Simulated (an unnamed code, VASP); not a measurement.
**Two plane-wave programs on CuI**

Contents of INCAR:

```
ALGO = Normal ; EDIFF = 1E-7
ENCUT = 520 ; GGA = PE
ISIF = 2 ; ISMEAR = 0
LASPH = T ; LCHARG = F
LREAL = F ; LWAVE = F
NBANDS = 16 ; NELM = 80
PREC = Accurate ; SIGMA = 0.01
```

The input KPOINTS:

```
k-points
0
Gamma
  5 5 5
```

Contents of POSCAR:

```
CuI
1.0
    0.0000000000      3.0120429050      3.0120429050
    3.0120429050      0.0000000000      3.0120429050
    3.0120429050      3.0120429050      0.0000000000
Cu I
1 1
Direct
    0.2500000000      0.2500000000      0.2500000000
    0.0000000000      0.0000000000      0.0000000000
```

Input for the unnamed code:

```yaml
crystal:
  lattice:
    - [0.0, 3.012042905, 3.012042905]
    - [3.012042905, 0.0, 3.012042905]
    - [3.012042905, 3.012042905, 0.0]
  atoms:
    - { symbol: Cu, position: [0.25, 0.25, 0.25] }
    - { symbol: I, position: [0.0, 0.0, 0.0] }
kpoints:
  mp_grid: { grid: [5, 5, 5] }
hamiltonian:
  xc: pbe
scf:
  occupations: { method: fixed }
  n_extra_bands: 4
output:
  forces: true
  stress: true
  eigenvalues: true
```

Alike in both runs: task single point; functional PBE; k mesh 5 × 5 × 5; no spin polarisation.

|  | VASP | unnamed code |
| --- | --- | --- |
| version | VASP 6.6.1 | unnamed code |
| potentials or method | VASP PAW PBE potentials, release 64 (Cu, I) | plane waves |
| plane-wave cutoff (eV) | 520 | 420 |
| occupations | gaussian, width 0.01 eV | fixed |
| valence electrons in the cell | 18 | 36 |

The unnamed code gave:

| Property | Result |
| --- | --- |
| gap on the k mesh at the Fermi level (eV) | 1.17 |
| pressure (GPa) | 1.2 |

Estimate VASP's values.

gap on the k mesh at the Fermi level (eV): 1.19; pressure (GPa): 1.2.

VASP's potentials hold 18 valence electrons a cell and the unnamed code's 36, so a difference there can come from the potentials and not from the codes.

Neither program's run includes spin-orbit coupling.

Run times:

- unnamed code: 0.99 s of wall time on 4 threads of an Arm Neoverse N1, started by `dft run input.yaml --threads 4 --pin off --max-ram 3686MiB --backend cpu --events-out ev --progress --plain --runs-dir out`.

Each run was timed once on a host shared with other jobs, which can slow it. A time includes anything else that the run computed. The unnamed code was a development build. These times show the scale of the cost.
